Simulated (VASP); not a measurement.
# LiNbO3 (P1) in VASP: single point with LDA

Aim: the single point of LiNbO3 with LDA.

Everything below comes from runs of VASP 6.6.1. Logs are shortened: lines on timing, memory, paths and dates and some standing lists are left out, and cuts for length are marked.

## 1. The cell of the first run

The typed cell holds 20 atoms: a = 5.146 Å, b = 5.146 Å, c = 14.474 Å, α = 48.19°, β = 48.19°, γ = 60.00°.

## 2. Single point, LDA

Input file INCAR:

```
  PREC = Accurate
  ENCUT = 520
  EDIFF = 1E-7
  ISMEAR = 0
  SIGMA = 0.05
  LREAL = Auto
  LASPH = T
  NELM = 60
  ALGO = Normal
  ISIF = 2
  LWAVE = F
  LCHARG = F
  GGA = CA
  NBANDS = 84
```

Input file KPOINTS:

```
Automatic mesh
0
Gamma
  5 5 3
```

Input file POSCAR:

```
LiNbO3
1.0
   -5.1456823027      0.0000000000      0.0000000000
   -2.5728411514     -4.4562915940      0.0000000000
   -9.6484116018     -5.5705130354      9.2395853001
Li Nb O
4 4 12
Direct
   -0.5507554275     -0.5507554275      0.9516722974
    0.4075945725      0.4075945725      0.4516722974
   -0.1713890125     -0.1713890125      0.3815277026
   -0.1297390125     -0.1297390125      0.8815277026
   -0.1521230336     -0.1521230336      0.6327748862
    0.8062269664      0.8062269664      0.1327748862
   -0.5700214064     -0.5700214064      0.7004251138
    0.3883285936      0.3883285936      0.2004251138
    0.3269037148      0.5905141126      0.2849167856
   -0.6314462852     -0.3678358874      0.7849167856
   -0.0692842651      0.3269037148      0.2849167856
   -0.0276342651     -0.6314462852      0.7849167856
    0.5905141126     -0.0692842651      0.2849167856
   -0.3678358874     -0.0276342651      0.7849167856
    0.8676518452      0.6040414474      0.0482832144
   -0.0906981548     -0.3543085526      0.5482832144
    0.2638398251      0.8676518452      0.0482832144
    0.3054898251     -0.0906981548      0.5482832144
    0.6040414474      0.2638398251      0.0482832144
   -0.3543085526      0.3054898251      0.5482832144
```

Potentials or basis: VASP PAW LDA potentials, release 64 (Li_sv, Nb_sv, O).

Command:

```console
$ cat potpaw_LDA.64/Li_sv/POTCAR potpaw_LDA.64/Nb_sv/POTCAR potpaw_LDA.64/O/POTCAR > POTCAR
$ mpirun -np 1 vasp_std > vasp.out
```

OUTCAR:

```text
PREC = Accurate
   ENCUT = 520
   EDIFF = 1E-7
   ISMEAR = 0
   LREAL = Auto
   LASPH = T
   NELM = 60
   ISIF = 2
   GGA = CA

 ion  position               nearest neighbor table
   1  0.449  0.449  0.952-  19 1.56  12 2.19  10 2.19  14 2.19  15 2.25
   2  0.408  0.408  0.452-  18 2.10  16 2.10  20 2.10  11 2.19   9 2.19  13 2.19
   3  0.829  0.829  0.382-  11 2.10   9 2.10  13 2.10  18 2.19  16 2.19  20 2.19
   4  0.870  0.870  0.882-  15 1.81  12 2.10  10 2.10  14 2.10
   5  0.848  0.848  0.633-  16 1.88  20 1.88  18 1.88  10 2.10  12 2.10  14 2.10   7 3.04   7 3.04
                             7 3.04
   6  0.806  0.806  0.133-  15 1.88  19 1.88  17 1.88   9 2.10  11 2.10  13 2.10   8 3.04   8 3.04
                             8 3.04
   7  0.430  0.430  0.700-  10 1.88  14 1.88  12 1.88  16 2.10  18 2.10  20 2.10   5 3.04   5 3.04
                             5 3.04
   8  0.388  0.388  0.200-   9 1.88  13 1.88  11 1.88  15 2.10  17 2.10  19 2.10   6 3.04   6 3.04
                             6 3.04
   9  0.327  0.591  0.285-   8 1.88   3 2.10   6 2.10   2 2.19
  10  0.369  0.632  0.785-   7 1.88   4 2.10   5 2.10   1 2.19
  11  0.931  0.327  0.285-   8 1.88   3 2.10   6 2.10   2 2.19
  12  0.972  0.369  0.785-   7 1.88   4 2.10   5 2.10   1 2.19
  13  0.591  0.931  0.285-   8 1.88   3 2.10   6 2.10   2 2.19
  14  0.632  0.972  0.785-   7 1.88   4 2.10   5 2.10   1 2.19
  15  0.868  0.604  0.048-   4 1.81   6 1.88   8 2.10   1 2.25
  16  0.909  0.646  0.548-   5 1.88   2 2.10   7 2.10   3 2.19
  17  0.264  0.868  0.048-   6 1.88   8 2.10
  18  0.305  0.909  0.548-   5 1.88   2 2.10   7 2.10   3 2.19
  19  0.604  0.264  0.048-   1 1.56   6 1.88   8 2.10
  20  0.646  0.305  0.548-   5 1.88   2 2.10   7 2.10   3 2.19

  LATTYP: Found a base centered monoclinic cell.
 ALAT       =     8.9125831880
 B/A-ratio  =     0.5773502692
 C/A-ratio  =     1.0664158159
 COS(beta)  =    -0.2344613889

  Lattice vectors:

 A1 = (   5.1456823027,   0.0000000000,   0.0000000000)
 A2 = (   2.5728411514,   4.4562915940,   0.0000000000)
 A3 = (  -1.9298881477,  -1.1142214414,   9.2395853001)

Analysis of symmetry for initial positions (statically):
=====================================================================
 Subroutine PRICEL returns:
 Original cell was already a primitive cell.

 Routine SETGRP: Setting up the symmetry group for a
 base centered monoclinic supercell.

 Subroutine GETGRP returns: Found  1 space group operations
 (whereof  1 operations were pure point group operations)
 out of a pool of  4 trial point group operations.

The static configuration has the point symmetry C_1 .

Analysis of symmetry for dynamics (positions and initial velocities):
=====================================================================
 Subroutine PRICEL returns:
 Original cell was already a primitive cell.

 Routine SETGRP: Setting up the symmetry group for a
 base centered monoclinic supercell.

 Subroutine GETGRP returns: Found  1 space group operations
 (whereof  1 operations were pure point group operations)
 out of a pool of  4 trial point group operations.

The dynamic configuration has the point symmetry C_1 .

 Subroutine INISYM returns: Found  1 space group operations
 (whereof  1 operations are pure point group operations),
 and found     1 'primitive' translations

----------------------------------------------------------------------------------------

                                     Primitive cell

  volume of cell :     211.8698

  direct lattice vectors                    reciprocal lattice vectors
    -5.145682303  0.000000000  0.000000000    -0.194337688  0.112200916 -0.135291065
    -2.572841151 -4.456291594  0.000000000     0.000000000 -0.224401833 -0.135291065
    -9.648411602 -5.570513035  9.239585300     0.000000000  0.000000000  0.108229966

  length of vectors
     5.145682303  5.145682303 14.473852232     0.262030255  0.262030255  0.108229966

  position of ions in fractional coordinates (direct lattice)
     0.449244572  0.449244572  0.951672297
     0.407594573  0.407594573  0.451672297
     0.828610987  0.828610987  0.381527703
     0.870260987  0.870260987  0.881527703
     0.847876966  0.847876966  0.632774886
     0.806226966  0.806226966  0.132774886
[... 12 lines left out ...]
     0.604041447  0.263839825  0.048283214
     0.645691447  0.305489825  0.548283214

  ion indices of the primitive-cell ions
   primitive index   ion index
                 1           1
                 2           2
                 3           3
                 4           4
                 5           5
                 6           6
[... 12 lines left out ...]
                19          19
                20          20

----------------------------------------------------------------------------------------

 KPOINTS: Automatic mesh

Automatic generation of k-mesh.
 Grid dimensions read from file:
 generate k-points for:    5    5    3

 Generating k-lattice:

  Cartesian coordinates                     Fractional coordinates (reciprocal lattice)
    -0.038867538  0.022440183 -0.027058213     0.200000000  0.000000000  0.000000000
     0.000000000 -0.044880367 -0.027058213     0.000000000  0.200000000  0.000000000
     0.000000000  0.000000000  0.036076655     0.000000000  0.000000000  0.333333333

  Length of vectors
     0.052406051  0.052406051  0.036076655

  Shift w.r.t. Gamma in fractional coordinates (k-lattice)
     0.000000000  0.000000000  0.000000000

 Subroutine IBZKPT returns following result:
 ===========================================

 Found     38 irreducible k-points:

 Following reciprocal coordinates:
            Coordinates               Weight
  0.000000  0.000000  0.000000      1.000000
  0.200000  0.000000  0.000000      2.000000
  0.000000 -0.200000  0.000000      2.000000
  0.400000  0.000000  0.000000      2.000000
  0.000000 -0.400000  0.000000      2.000000
  0.200000  0.200000  0.000000      2.000000
[... 16 lines left out ...]
  0.200000  0.200000  0.333333      2.000000
  0.400000  0.200000  0.333333      2.000000
 [... further k-points ...]
   k-points           NKPTS =     38   k-points in BZ     NKDIM =     38   number of bands    NBANDS=     84
   number of dos      NEDOS =    301   number of ions     NIONS =     20
   total plane-waves  NPLWV = 172800
   dimension x,y,z NGX =    40 NGY =   40 NGZ =  108
   dimension x,y,z NGXF=    80 NGYF=   80 NGZF=  216
   ions per type =               4   4  12
   NGX,Y,Z   is equivalent  to a cutoff of  12.92, 12.92, 12.40 a.u.
   NGXF,Y,Z  is equivalent  to a cutoff of  25.85, 25.85, 24.81 a.u.
 SYSTEM =  unknown system
   PREC   = accura    normal or accurate (medium, high low for compatibility)
   ISTART =      0    job   : 0-new  1-cont  2-samecut
   ICHARG =      2    charge: 1-file 2-atom 10-const
   ISPIN  =      1    spin polarized calculation?
   LNONCOLLINEAR =      F non collinear calculations
   LSORBIT =      F    spin-orbit coupling
   LASPH  =      T    aspherical Exc in radial PAW
   ENCUT  =  520.0 eV  38.22 Ry    6.18 a.u.   9.57  9.57 26.91*2*pi/ulx,y,z
   NELM   =     60;   NELMIN=  2; NELMDL= -5     # of ELM steps
   EDIFF  = 0.1E-06   stopping-criterion for ELM
   LREAL  =      T    real-space projection
   EDIFFG = 0.1E-05   stopping-criterion for IOM
   NSW    =      0    number of steps for IOM
   IBRION =     -1    ionic relax: 0-MD 1-quasi-New 2-CG
   NFREE  =      0    steps in history (QN), initial steepest desc. (CG)
   ISIF   =      2    stress and relaxation
   ISYM   =      2    0-nonsym 1-usesym 2-fastsym
   POTIM  = 0.5000    time-step for ionic-motion
   TEBEG  =    0.0;   TEEND  =   0.0 temperature during run
   PSTRESS=    0.0 pullay stress
   NELECT =     136.0000    total number of electrons
   NUPDOWN=      -1.0000    fix difference up-down
   EMIN   =  10.00;   EMAX   =-10.00  energy-range for DOS
   EFERMI =   0.00;   METHOD = LEGACY
   ISMEAR =     0;   SIGMA  =   0.05  broadening in eV -4-tet -1-fermi 0-gaus
   EFERMI_NEDOS =   21; number of points for ismear=-14 and -15
   IALGO  =     38    algorithm
   IMIX   =      4    mixing-type and parameters
     AMIX     =   0.40;   BMIX     =  1.00
     AMIX_MAG =   1.60;   BMIX_MAG =  1.00
  volume/ion in A,a.u.               =      10.59        71.49
  Fermi-wavevector in a.u.,A,eV,Ry     =   1.412206  2.668683 27.134458  1.994326
  Thomas-Fermi vector in A             =   2.533979
   LORBIT       =      0    0 simple, 1 ext, 2 COOP (PROOUT), +10 PAW based schemes
   GGA     = CA    functional components
   LHFCALC =     F    Hartree Fock is set to
   AEXX    =    0.0000 exact exchange contribution
   IVDW    =     0    specifies the selected vdW correction
   LEPSILON=     F    determine dielectric tensor
   LRPA    =     F    only Hartree local field effects (RPA)
 non-spin polarized calculation
 Gauss-broadening in eV      SIGMA  =   0.05
  energy-cutoff  :      520.00
  volume of cell :      211.87
 maximum number of plane-waves:      5748
 NGX is ok and might be reduce to    40
   NGX = 19   NGY = 19   NGZ = 53

 number of electron     135.9999999 magnetization

 Free energy of the ion-electron system (eV)
  ---------------------------------------------------
  ext. energy  EPLUGINS =         0.00000000
  ---------------------------------------------------
  free energy    TOTEN  =      -173.58708692 eV

  energy without entropy =     -173.58708692  energy(sigma->0) =     -173.58708692

 E-fermi :   3.5102     XC(G=0): -11.2827

 val. band max:        3.2485113561   @ k =   0.4000   0.0000   0.3333
 cond. band min:       7.1033662223   @ k =  -0.4000   0.4000   0.3333
 fundamental gap:      3.8548548662
 Fermi energy:         3.5102439508

 k-point     1 :       0.0000    0.0000    0.0000
  band No.  band energies     occupation
      1     -50.4493      2.00000
      2     -50.4430      2.00000
      3     -50.3465      2.00000
      4     -50.3404      2.00000
      5     -38.0129      2.00000
      6     -37.9985      2.00000
[... 72 lines left out ...]
     79       8.3435      0.00000
[... 1908 lines left out ...]
     79       8.5860      0.00000
     80       8.6304      0.00000

 [... further k-points ...]

 [bands above 80 left out]

------------------------ aborting loop because EDIFF is reached ----------------------------------------

  FORCE on cell =-STRESS in cart. coord.  units (eV):
  Direction    XX          YY          ZZ          XY          YZ          ZX
  --------------------------------------------------------------------------------------
  -------------------------------------------------------------------------------------
  Total        2.9012033      2.2480815      3.5939331     -0.0984001     -0.8374956     -3.5932509
  in kB       21.9391450     17.0001826     27.1776265     -0.7441100     -6.3332125    -27.1724672
  external PRESSURE =      22.0389847 kB  Pullay stress =       0.0000000 kB

 VOLUME and BASIS-vectors are now :
 -----------------------------------------------------------------------------
  energy-cutoff  :      520.00
  volume of cell :      211.87
      direct lattice vectors                 reciprocal lattice vectors
    -5.145682303  0.000000000  0.000000000    -0.194337688  0.112200916 -0.135291065
    -2.572841151 -4.456291594  0.000000000     0.000000000 -0.224401833 -0.135291065
    -9.648411602 -5.570513035  9.239585300     0.000000000  0.000000000  0.108229966

 POSITION                                       TOTAL-FORCE (eV/Angst)
 -----------------------------------------------------------------------------------
    -12.64963     -7.30327      8.79306         2.660809     -0.549535     -2.000827
     -7.50395     -4.33241      4.17326         0.000683     -0.002308      0.000051
    -10.07679     -5.81784      3.52516         0.001171      0.003148     -0.002356
    -15.22247     -8.78870      8.14495         0.404206      0.011982     -0.668075
    -12.64963     -7.30327      5.84658         0.012056     -0.050013      0.012036
     -7.50395     -4.33241      1.22678        -0.837293     -0.254804      0.227402
[... 12 lines left out ...]
     -4.25288     -1.44471      0.44612        -2.380266      0.470985      2.042773
     -9.39856     -4.41557      5.06591         0.033054     -0.007637     -0.045800
 -----------------------------------------------------------------------------------
    total drift:                                0.002597     -0.004362     -0.001224

  FREE ENERGIE OF THE ION-ELECTRON SYSTEM (eV)
  ---------------------------------------------------
  free  energy   TOTEN  =      -173.5870869217 eV

  energy  without entropy=     -173.5870869217  energy(sigma->0) =     -173.58708692
```

Run time: 29 min. Hardware: 1 thread of Intel Xeon Platinum 8488C (Sapphire Rapids), shared host; peak memory 0.59 GiB.

Results:

```yaml
Free_energy: -173.5871 eV
Largest_force: 3.374 eV/Å
Band_gap_on_the_k_mesh: 3.85 eV (least direct gap 3.90 eV)
```

Forces in eV/Å, atoms in the order of the input:
```
Li   2.661 -0.550 -2.001
Li   0.001 -0.002  0.000
Li   0.001  0.003 -0.002
Li   0.404  0.012 -0.668
Nb   0.012 -0.050  0.012
Nb  -0.837 -0.255  0.227
Nb  -0.123  0.015  0.012
Nb   0.148 -0.212 -0.105
O   -0.026  0.010  0.036
O    0.003  0.027 -0.026
O    0.073  0.043  0.050
O    0.123  0.215 -0.028
O    0.013  0.013  0.011
O    0.069  0.145 -0.139
O   -0.447 -0.091  0.254
O    0.032  0.054 -0.034
O    0.273  0.167  0.413
O   -0.032 -0.007 -0.011
O   -2.380  0.471  2.043
O    0.033 -0.008 -0.046
```

Caveat: the cutoff is under 1.25 times the usual one of these potentials, so pressure, stress and relaxed cells hold a basis-set (Pulay) error; an odd mesh through Γ misses points on the zone boundary, where band edges can lie; forces of over 1 eV/Å act on the atoms, so gaps and moduli don't describe the material at rest.
